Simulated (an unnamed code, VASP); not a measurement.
**P: VASP beside the unnamed code**

INCAR

```
SYSTEM = P
PREC = Accurate ; ENCUT = 520
EDIFF = 1E-7 ; ISMEAR = -1
SIGMA = 0.1 ; LREAL = .False.
LASPH = .True. ; NELM = 100
ALGO = Normal ; ISIF = 2
LWAVE = .False. ; LCHARG = .False.
GGA = B5 ; ALDAX = 1.0
AGGAX = 1.0 ; AGGAC = 1.0
ALDAC = 0.0 ; NBANDS = 14
```

The input KPOINTS:

```
Automatic mesh
0
Gamma
  9 9 14
  0 0 0
```

File POSCAR:

```
P
1.0
    4.6759116614      0.0000000000      0.0000000000
   -2.3379558307      4.0494582846      0.0000000000
    0.0000000000      0.0000000000      2.5171647688
P
3
Direct
    0.0000000000      1.0000000000      0.0000000000
    0.3333333333      0.6666666667      0.5000000000
    0.6666666667      0.3333333333      0.5000000000
```

Input for the unnamed code:

```yaml
crystal:
  lattice:
    - [4.6759116614, 0.0, 0.0]
    - [-2.3379558307, 4.0494582846, 0.0]
    - [0.0, 0.0, 2.5171647688]
  atoms:
    - { symbol: P, position: [0.0, 1.0, 0.0] }
    - { symbol: P, position: [0.3333333333, 0.6666666667, 0.5] }
    - { symbol: P, position: [0.6666666667, 0.3333333333, 0.5] }
hamiltonian:
  xc: blyp
  pseudopotentials:
    kind: paw
    paw:
      P: "pseudopotentials/P.paw"
basis:
  ecutwfc: 420
  fft_grid_basis: typed
kpoints:
  mp_grid: { grid: [9, 9, 14], shift: [0, 0, 0] }
magnetization:
  spin_polarized: false
scf:
  occupations: { method: fermi_dirac, width: 0.1 }
  lower_state_search: "off"
output:
  stress: true
```

Alike in both runs: task single point; functional BLYP; k mesh 9 × 9 × 14; occupations fermi-dirac, width 0.1 eV; no spin polarisation.

```csv
,VASP,unnamed code
version,VASP 6.6.1,unnamed code
potentials or method,"VASP PAW PBE potentials, release 64 (P)","plane waves (420 eV) with PAW, scalar-relativistic"
plane-wave cutoff (eV),520,420
valence electrons in the cell,15,15
```

```tsv
	VASP	unnamed code	unnamed code less VASP
pressure (GPa)	2.9	2.8	-0.16
traceless stress, the component that is largest in VASP (GPa)	-0.03	-0.07	-0.047
```

VASP's potentials were made for PBE, not for BLYP. The functional is the same, so the differences come from potentials, cutoffs and numerics.
